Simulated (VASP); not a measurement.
Runs of VASP 6.6.1 on NbW2. The structure is that of space group P6/mmm (No. 191), or close to it. The cells are those of the table. 

```csv
task,cell,k mesh,cutoff (eV),gap on the mesh (eV),pressure (GPa)
single point,"a = 4.447, b = 4.447, c = 2.827 Å, angles 90.0, 90.0, 120.0°, 3 atoms",6 × 6 × 6,500,none,19.2
single point,"a = 4.803, b = 4.803, c = 2.586 Å, angles 90.0, 90.0, 120.0°, 3 atoms",6 × 6 × 6,500,none,(a)
relaxation of cell and atoms,"relaxed from a = 4.447, b = 4.447, c = 2.827 Å, angles 90.0, 90.0, 120.0°, 3 atoms",6 × 6 × 6,500,none,-0.3
single point,"a = 4.778, b = 4.778, c = 2.608 Å, angles 90.0, 90.0, 120.0°, 3 atoms",12 × 12 × 18,520,none,0.2
```

Alike in all rows: level PBE; potentials or basis VASP PAW PBE potentials, release 64 (Nb_sv, W_sv); no spin polarisation; smearing gaussian 0.1 eV.

Task: Fill in the values left out.

Result: (a) 0.1.

Caveats: some runs use coarse meshes; spin-orbit coupling is left out, which moves the levels of the heavy elements.

A k mesh can miss the band edges, and the runs leave out spin-orbit coupling on Nb, W.

A gap of «none» marks levels without a gap at the run's occupations.

Wall-clock times with 3 atoms in the input: PBE single point (3 runs), 34 s to 5.4 min each; PBE cell relaxation, 2.9 min. They ran on one MPI rank of various AMD EPYC and Intel Xeon processors. Launch command: `mpirun -np 1 vasp_std > vasp.out`. Each time covers all that its run computed. The hosts were shared, so the times are rough.
